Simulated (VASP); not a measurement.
# Si2Ni in VASP: single point with r2SCAN+rVV10

Aim: the single point of Si2Ni with r2SCAN+rVV10.

All numbers are computed with VASP 6.6.1; they aren't measurements. Logs are shortened: lines on timing, memory, paths and dates and some standing lists are left out, and cuts for length are marked.

### Step 1. The cell of the first run

The cell holds a slab with vacuum, 6 atoms: a = 3.920 Å, b = 3.920 Å, c = 28.735 Å, α = 90.00°, β = 90.00°, γ = 120.00°.

### Step 2. Single point, r2SCAN+rVV10

POSCAR

```
Si2Ni
1.0
    3.9201254219      0.0000000000      0.0000000000
   -1.9600627110      3.3949282014      0.0000000000
    0.0000000000      0.0000000000     28.7349814018
Si Ni
4 2
Direct
    0.6666666667      0.3333333333      0.6340720980
    0.0000000000      1.0000000000      0.6817781078
    0.3333333333      0.6666666667      0.7391136883
    0.6666666667      0.3333333333      0.7851983345
    0.3333333333      0.6666666667      0.6569151682
    0.0000000000      1.0000000000      0.7614693597
```

INCAR.step1

```
ALGO = Normal
DIPOL = 0.5 0.5 0.710
EDIFF = 1E-5
ENCUT = 580
GGA = PE
GGA_COMPAT = F
IDIPOL = 3
ISMEAR = 1
LASPH = T
LCHARG = F
LDIPOL = T
LREAL = F
LWAVE = T
NBANDS = 27
NELM = 120
NELMDL = -8
PREC = Accurate
SIGMA = 0.1
```

INCAR.step2

```
ALGO = Normal
BPARAM = 11.95
CPARAM = 0.0093
DIPOL = 0.5 0.5 0.710
EDIFF = 1E-6
ENCUT = 580
GGA_COMPAT = F
IDIPOL = 3
ISIF = 2
ISMEAR = 1
ISTART = 1
IVDW_NL = 2
LASPH = T
LCHARG = T
LDIPOL = T
LELF = T
LMIXTAU = T
LREAL = F
LUSE_VDW = T
LVACPOTAV = T
LVHAR = T
LWAVE = F
METAGGA = R2SCAN
NBANDS = 27
NELM = 120
PREC = Accurate
SIGMA = 0.1
```

KPOINTS

```
k-points
0
Gamma
  12 12 1
```

Potentials or basis: VASP PAW PBE potentials, release 64 (Si, Ni).

Started as:

```bash
$ cat potpaw_PBE.64/Si/POTCAR potpaw_PBE.64/Ni/POTCAR > POTCAR
$ cp INCAR.step1 INCAR
$ mpirun -np 1 vasp_std > vasp.out
$ cp INCAR.step2 INCAR
$ mpirun -np 1 vasp_std > vasp.out
```

OUTCAR:

```text
BPARAM = 11.95
   EDIFF = 1E-6
   ENCUT = 580
   ISIF = 2
   ISMEAR = 1
   ISTART = 1
   IVDW_NL = 2
   LASPH = T
   LREAL = F
   METAGGA = R2SCAN
   NELM = 120
   PREC = Accurate

 ion  position               nearest neighbor table
   1  0.667  0.333  0.634-   5 2.36   5 2.36   5 2.36   2 2.65   2 2.65   2 2.65
   2  0.000  0.000  0.682-   6 2.29   5 2.37   5 2.37   5 2.37   1 2.65   1 2.65   1 2.65   3 2.80
                             3 2.80   3 2.80
   3  0.333  0.667  0.739-   6 2.35   6 2.35   6 2.35   5 2.36   4 2.62   4 2.62   4 2.62   2 2.80
                             2 2.80   2 2.80
   4  0.667  0.333  0.785-   6 2.36   6 2.36   6 2.36   3 2.62   3 2.62   3 2.62
   5  0.333  0.667  0.657-   1 2.36   1 2.36   1 2.36   3 2.36   2 2.37   2 2.37   2 2.37
   6  0.000  0.000  0.761-   2 2.29   3 2.35   3 2.35   3 2.35   4 2.36   4 2.36   4 2.36

  LATTYP: Found a hexagonal cell.
 ALAT       =     3.9201254219
 C/A-ratio  =     7.3301178685

  Lattice vectors:

 A1 = (   3.9201254219,   0.0000000000,   0.0000000000)
 A2 = (  -1.9600627110,   3.3949282014,   0.0000000000)
 A3 = (   0.0000000000,   0.0000000000,  28.7349814018)

Analysis of symmetry for initial positions (statically):
=====================================================================
 Subroutine PRICEL returns:
 Original cell was already a primitive cell.

 Routine SETGRP: Setting up the symmetry group for a
 hexagonal supercell.

 Subroutine GETGRP returns: Found  6 space group operations
 (whereof  6 operations were pure point group operations)
 out of a pool of 24 trial point group operations.

The static configuration has the point symmetry C_3v.

Analysis of symmetry for dynamics (positions and initial velocities):
=====================================================================
 Subroutine PRICEL returns:
 Original cell was already a primitive cell.

 Routine SETGRP: Setting up the symmetry group for a
 hexagonal supercell.

 Subroutine GETGRP returns: Found  6 space group operations
 (whereof  6 operations were pure point group operations)
 out of a pool of 24 trial point group operations.

The dynamic configuration has the point symmetry C_3v.

 Subroutine INISYM returns: Found  6 space group operations
 (whereof  6 operations are pure point group operations),
 and found     1 'primitive' translations

----------------------------------------------------------------------------------------

                                     Primitive cell

  volume of cell :     382.4208

  direct lattice vectors                    reciprocal lattice vectors
     3.920125422  0.000000000  0.000000000     0.255093879  0.147278520  0.000000000
    -1.960062711  3.394928201  0.000000000     0.000000000  0.294557039  0.000000000
     0.000000000  0.000000000 28.734981402     0.000000000  0.000000000  0.034800788

  length of vectors
     3.920125422  3.920125422 28.734981402     0.294557039  0.294557039  0.034800788

  position of ions in fractional coordinates (direct lattice)
     0.666666667  0.333333333  0.634072098
     0.000000000  0.000000000  0.681778108
     0.333333333  0.666666667  0.739113688
     0.666666667  0.333333333  0.785198335
     0.333333333  0.666666667  0.656915168
     0.000000000  0.000000000  0.761469360

  ion indices of the primitive-cell ions
   primitive index   ion index
                 1           1
                 2           2
                 3           3
                 4           4
                 5           5
                 6           6

----------------------------------------------------------------------------------------

 KPOINTS: k-points

Automatic generation of k-mesh.
 Grid dimensions read from file:
 generate k-points for:   12   12    1

 Generating k-lattice:

  Cartesian coordinates                     Fractional coordinates (reciprocal lattice)
     0.021257823  0.012273210  0.000000000     0.083333333  0.000000000  0.000000000
     0.000000000  0.024546420  0.000000000     0.000000000  0.083333333  0.000000000
     0.000000000  0.000000000  0.034800788     0.000000000  0.000000000  1.000000000

  Length of vectors
     0.024546420  0.024546420  0.034800788

  Shift w.r.t. Gamma in fractional coordinates (k-lattice)
     0.000000000  0.000000000  0.000000000

 Subroutine IBZKPT returns following result:
 ===========================================

 Found     19 irreducible k-points:

 Following reciprocal coordinates:
            Coordinates               Weight
  0.000000  0.000000  0.000000      1.000000
  0.083333  0.000000  0.000000      6.000000
  0.166667  0.000000  0.000000      6.000000
  0.250000  0.000000  0.000000      6.000000
  0.333333  0.000000  0.000000      6.000000
  0.416667  0.000000  0.000000      6.000000
[... 11 lines left out ...]
  0.333333  0.250000  0.000000     12.000000
  0.333333  0.333333  0.000000      2.000000
   k-points           NKPTS =     19   k-points in BZ     NKDIM =     19   number of bands    NBANDS=     27
   number of dos      NEDOS =    301   number of ions     NIONS =      6
   total plane-waves  NPLWV = 245760
   dimension x,y,z NGX =    32 NGY =   32 NGZ =  240
   dimension x,y,z NGXF=    64 NGYF=   64 NGZF=  480
   ions per type =               4   2
   NGX,Y,Z   is equivalent  to a cutoff of  13.57, 13.57, 13.89 a.u.
   NGXF,Y,Z  is equivalent  to a cutoff of  27.14, 27.14, 27.77 a.u.
 SYSTEM =  unknown system
   PREC   = accura    normal or accurate (medium, high low for compatibility)
   ISTART =      1    job   : 0-new  1-cont  2-samecut
   ICHARG =      0    charge: 1-file 2-atom 10-const
   ISPIN  =      1    spin polarized calculation?
   LNONCOLLINEAR =      F non collinear calculations
   LSORBIT =      F    spin-orbit coupling
   LASPH  =      T    aspherical Exc in radial PAW
   ENCUT  =  580.0 eV  42.63 Ry    6.53 a.u.   7.70  7.70 56.43*2*pi/ulx,y,z
   NELM   =    120;   NELMIN=  2; NELMDL=  0     # of ELM steps
   EDIFF  = 0.1E-05   stopping-criterion for ELM
   LREAL  =      F    real-space projection
   EDIFFG = 0.1E-04   stopping-criterion for IOM
   NSW    =      0    number of steps for IOM
   IBRION =     -1    ionic relax: 0-MD 1-quasi-New 2-CG
   NFREE  =      0    steps in history (QN), initial steepest desc. (CG)
   ISIF   =      2    stress and relaxation
   ISYM   =      2    0-nonsym 1-usesym 2-fastsym
   POTIM  = 0.5000    time-step for ionic-motion
   TEBEG  =    0.0;   TEEND  =   0.0 temperature during run
   PSTRESS=    0.0 pullay stress
   NELECT =      36.0000    total number of electrons
   NUPDOWN=      -1.0000    fix difference up-down
   EMIN   =  10.00;   EMAX   =-10.00  energy-range for DOS
   EFERMI =   0.00;   METHOD = LEGACY
   ISMEAR =     1;   SIGMA  =   0.10  broadening in eV -4-tet -1-fermi 0-gaus
   EFERMI_NEDOS =   21; number of points for ismear=-14 and -15
   IALGO  =     38    algorithm
   IMIX   =      4    mixing-type and parameters
     AMIX     =   0.40;   BMIX     =  1.00
     AMIX_MAG =   1.60;   BMIX_MAG =  1.00
  volume/ion in A,a.u.               =      63.74       430.12
  Fermi-wavevector in a.u.,A,eV,Ry     =   0.744724  1.407324  7.545973  0.554613
  Thomas-Fermi vector in A             =   1.840143
   LORBIT       =      0    0 simple, 1 ext, 2 COOP (PROOUT), +10 PAW based schemes
   METAGGA = R2SCAN    functional components
   LHFCALC =     F    Hartree Fock is set to
   AEXX    =    0.0000 exact exchange contribution
   IVDW_NL    =     2    kernel type
   BPARAM     =11.9500
   IVDW    =     0    specifies the selected vdW correction
   LEPSILON=     F    determine dielectric tensor
   LRPA    =     F    only Hartree local field effects (RPA)
 non-spin polarized calculation
 Methfessel and Paxton  Order N= 1 SIGMA  =   0.10
  energy-cutoff  :      580.00
  volume of cell :      382.42
 maximum number of plane-waves:     12215
 NGX is ok and might be reduce to    32
   NGX = 15   NGY = 15   NGZ =113

 number of electron      35.9999998 magnetization

 dipolmoment           0.000000      0.000000     -0.001970 electrons x Angstroem

 Free energy of the ion-electron system (eV)
  ---------------------------------------------------
  ext. energy  EPLUGINS =         0.00000000
  ---------------------------------------------------
  free energy    TOTEN  =       -57.90797539 eV

  energy without entropy =      -57.90847453  energy(sigma->0) =      -57.90814177

 E-fermi :  -1.6609     XC(G=0):  -3.1515

 val. band max:       -1.6780326019   @ k =   0.5000   0.0000   0.0000
 cond. band min:      -1.6492249162   @ k =   0.0833   0.0833   0.0000
 fundamental gap:      0.0288076857
 Fermi energy:        -1.6609391450

 k-point     1 :       0.0000    0.0000    0.0000
  band No.  band energies     occupation
      1     -15.1159      2.00000
      2     -13.1482      2.00000
      3      -9.1925      2.00000
      4      -6.5982      2.00000
      5      -6.5982      2.00000
      6      -6.3500      2.00000
[... 19 lines left out ...]
     26       2.0734      0.00000
     27       2.7581      0.00000

 k-point     2 :       0.0833    0.0000    0.0000
  band No.  band energies     occupation
      1     -15.0247      2.00000
      2     -13.0583      2.00000
      3      -9.1568      2.00000
      4      -6.8907      2.00000
      5      -6.5923      2.00000
      6      -6.4578      2.00000
[... 19 lines left out ...]
     26       2.5143      0.00000
     27       2.8898      0.00000

 k-point     3 :       0.1667    0.0000    0.0000
  band No.  band energies     occupation
      1     -14.7528      2.00000
      2     -12.7914      2.00000
      3      -9.0813      2.00000
      4      -7.5215      2.00000
      5      -6.7413      2.00000
      6      -6.5641      2.00000
[... 19 lines left out ...]
     26       2.8841      0.00000
     27       3.1864      0.00000

 k-point     4 :       0.2500    0.0000    0.0000
  band No.  band energies     occupation
      1     -14.3046      2.00000
      2     -12.3575      2.00000
      3      -9.1587      2.00000
      4      -8.2250      2.00000
      5      -7.1357      2.00000
      6      -6.5095      2.00000
[... 19 lines left out ...]
     26       3.4668      0.00000
     27       3.5925      0.00000

 k-point     5 :       0.3333    0.0000    0.0000
  band No.  band energies     occupation
      1     -13.6896      2.00000
      2     -11.7849      2.00000
      3      -9.8411      2.00000
      4      -8.6349      2.00000
      5      -7.4931      2.00000
      6      -6.4430      2.00000
[... 19 lines left out ...]
     26       4.1590      0.00000
     27       4.1704      0.00000

 k-point     6 :       0.4167    0.0000    0.0000
  band No.  band energies     occupation
      1     -12.9287      2.00000
      2     -11.2836      2.00000
      3     -10.6520      2.00000
      4      -9.1771      2.00000
      5      -7.6037      2.00000
      6      -6.3889      2.00000
[... 294 lines left out ...]
      1     -11.9799      2.00000
      2     -11.5815      2.00000
      3     -10.2457      2.00000
      4      -9.7880      2.00000
      5      -8.0797      2.00000
      6      -6.6814      2.00000
[... 19 lines left out ...]
     26       4.6479      0.00000
     27       5.1260      0.00000

 k-point    17 :       0.2500    0.2500    0.0000
  band No.  band energies     occupation
      1     -12.7561      2.00000
      2     -11.0281      2.00000
      3      -9.9511      2.00000
      4      -9.8680      2.00000
      5      -7.6511      2.00000
      6      -7.0342      2.00000
[... 19 lines left out ...]
     26       3.6923      0.00000
     27       3.8070      0.00000

 k-point    18 :       0.3333    0.2500    0.0000
  band No.  band energies     occupation
      1     -11.9715      2.00000
      2     -11.0718      2.00000
      3     -10.2951      2.00000
      4     -10.0363      2.00000
      5      -8.0791      2.00000
      6      -7.1769      2.00000
[... 19 lines left out ...]
     26       4.2822      0.00000
     27       4.7303      0.00000

 k-point    19 :       0.3333    0.3333    0.0000
  band No.  band energies     occupation
      1     -11.3062      2.00000
      2     -11.2582      2.00000
      3     -10.7198      2.00000
      4      -9.9509      2.00000
      5      -7.8723      2.00000
      6      -7.8329      2.00000
[... 19 lines left out ...]
     26       4.5164      0.00000
     27       4.8482      0.00000

------------------------ aborting loop because EDIFF is reached ----------------------------------------

  FORCE on cell =-STRESS in cart. coord.  units (eV):
  Direction    XX          YY          ZZ          XY          YZ          ZX
  --------------------------------------------------------------------------------------
  -------------------------------------------------------------------------------------
  Total       -7.5322213     -7.5322213     -0.7021140      0.0000000      0.0000000      0.0000000
  in kB      -31.5567435    -31.5567435     -2.9415535      0.0000000      0.0000000      0.0000000
  external PRESSURE =     -22.0183468 kB  Pullay stress =       0.0000000 kB

 VOLUME and BASIS-vectors are now :
 -----------------------------------------------------------------------------
  energy-cutoff  :      580.00
  volume of cell :      382.42
      direct lattice vectors                 reciprocal lattice vectors
     3.920125422  0.000000000  0.000000000     0.255093879  0.147278520  0.000000000
    -1.960062711  3.394928201  0.000000000     0.000000000  0.294557039  0.000000000
     0.000000000  0.000000000 28.734981402     0.000000000  0.000000000  0.034800788

 POSITION                                       TOTAL-FORCE (eV/Angst)
 -----------------------------------------------------------------------------------
      1.96006      1.13164     18.22005        -0.000000      0.000000      0.187599
      0.00000      0.00000     19.59088         0.000000      0.000000     -0.451133
     -0.00000      2.26329     21.23842        -0.000000      0.000000     -0.105951
      1.96006      1.13164     22.56266         0.000000      0.000000     -0.072187
     -0.00000      2.26329     18.87645         0.000000     -0.000000      0.345312
      0.00000      0.00000     21.88081         0.000000      0.000000      0.096361
 -----------------------------------------------------------------------------------
    total drift:                               -0.000001     -0.000000     -0.004001

  FREE ENERGIE OF THE ION-ELECTRON SYSTEM (eV)
  ---------------------------------------------------
  free  energy   TOTEN  =       -57.9079753870 eV

  energy  without entropy=      -57.9084745300  energy(sigma->0) =      -57.90814177

 vacuum level on the upper side and lower side of the slab         3.079         3.106
```

Run time: 66 min. Hardware: 1 thread of Oxide Virtual Turin-like, shared host; peak memory 1.6 GiB.

Results:

```
Free energy            : -57.9080 eV
Largest force          : 0.451 eV/Å
Band gap on the k mesh : zero (bands 18 and 19 overlap by 1.88 eV)
```

Forces on the atoms (eV/Å):
```
Si   0.000  0.000  0.188
Si   0.000  0.000 -0.451
Si   0.000  0.000 -0.106
Si   0.000  0.000 -0.072
Ni   0.000  0.000  0.345
Ni   0.000  0.000  0.096
```

Levels at points of the mesh, in eV from the Fermi level:
```csv
k point,band 14,band 15,band 16,band 17,band 18,band 19,band 20,band 21,band 22,band 23
"(0.00, 0.00, 0.00)",-1.98,-0.27,-0.27,1.22,1.31,1.31,1.40,1.86,2.15,2.15
"(0.50, 0.00, 0.00)",-2.96,-2.77,-2.22,-1.87,-1.44,-0.02,0.50,1.75,2.21,3.64
```

Caveat: the PAW data sets were made with another functional, which shifts forces and pressure a little. Spin polarisation is off, so any magnetic state and its effect on volume and gap are missing.

The gap in the log of VASP goes by the Fermi energy; the results here count the filled bands.